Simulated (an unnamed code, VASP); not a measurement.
AlP in VASP and in the unnamed code

```xyz
16
Lattice="0.0000 5.4510 5.4510 5.4510 0.0000 5.4510 5.4510 5.4510 0.0000" Properties=species:S:1:pos:R:3 pbc="T T T"
Al    0.0000    0.0000    0.0000
Al    2.7255    2.7255    0.0000
Al    2.7255    0.0000    2.7255
Al    5.4510    2.7255    2.7255
Al    0.0000    2.7255    2.7255
Al    2.7255    5.4510    2.7255
Al    2.7255    2.7255    5.4510
Al    5.4510    5.4510    5.4510
P     1.3627    1.3627    1.3627
P     4.0882    4.0882    1.3627
P     4.0882    1.3627    4.0882
P     6.8137    4.0882    4.0882
P     1.3627    4.0882    4.0882
P     4.0882    6.8137    4.0882
P     4.0882    4.0882    6.8137
P     6.8137    6.8137    6.8137
```

Alike in both runs: task single point; functional PBE; k mesh 2 × 2 × 2; occupations fermi-dirac, width 0.02 eV; no spin polarisation.

|  | VASP | unnamed code |
| --- | --- | --- |
| version | VASP 6.6.1 | unnamed code |
| potentials or method | VASP PAW PBE potentials, release 64 (Al, P), cutoff 500 eV | plane waves, PAW |
| valence electrons in the cell | 64 | 64 |

```tsv
	VASP	unnamed code	unnamed code less VASP
gap on the k mesh at the Fermi level (eV)	1.54	1.55	+0.003
```

The functional is the same, so the differences come from potentials, cutoffs and numerics.

The k mesh is coarse, so the values compare programs but aren't converged.
